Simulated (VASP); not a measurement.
## InAs: single point with PBE

The system is InAs.

```xyz
2
Lattice="0.0315 3.0555 3.0555 3.0555 0.0315 3.0555 3.0555 3.0555 0.0315" Properties=species:S:1:pos:R:3 pbc="T T T"
In    0.0052    0.0052    0.0052
As    1.5305    1.5305    1.5305
```

This cell differs from its parent crystal: epitaxial 111 strain -1.0%.

```
Program             : VASP 6.6.1
Task                : single point
Functional          : PBE
Potentials or basis : VASP PAW PBE potentials, release 64 (In_d, As)
Cutoff              : 520 eV
k mesh              : 8 × 8 × 8
Occupations         : fermi-dirac, width 0.02 eV
Spin                : no spin polarisation
```

* Pressure: 2.9 GPa
* Largest force: 0.013 eV/Å
* Band gap on the k mesh: zero (filled and empty bands touch)

Forces in eV/Å, atoms in the order of the input:
```
In   0.008  0.008  0.008
As  -0.008 -0.008 -0.008
```

Stress tensor (GPa, compression positive):
```
 2.95 -0.38 -0.38
-0.38  2.95 -0.38
-0.38 -0.38  2.95
```

Levels at points of the mesh, in eV from the Fermi level:
| k point | band 6 | band 7 | band 8 | band 9 | band 10 | band 11 | band 12 | band 13 |
| --- | --- | --- | --- | --- | --- | --- | --- | --- |
| (0.00, 0.00, 0.00) | -11.79 | -0.32 | -0.10 | 0.00 | 0.00 | 3.77 | 3.92 | 3.92 |
| (0.50, 0.00, 0.00) | -10.36 | -5.70 | -1.05 | -0.99 | 0.84 | 4.60 | 4.62 | 6.79 |
| (0.50, 0.50, 0.00) | -9.85 | -5.80 | -2.35 | -2.25 | 1.53 | 2.04 | 8.95 | 9.10 |
| (0.50, 0.50, 0.50) | -10.42 | -5.75 | -0.94 | -0.94 | 1.01 | 4.70 | 4.70 | 6.83 |

Run time: 57 s on 1 thread of Intel Xeon 8259CL (shared host), peak memory 0.21 GiB.

Caveat: the cell differs from its parent crystal (epitaxial 111 strain -1.0%); semilocal functionals underestimate gaps, so a narrow gap can read as zero; spin-orbit coupling is left out, which moves the levels of the heavy elements.
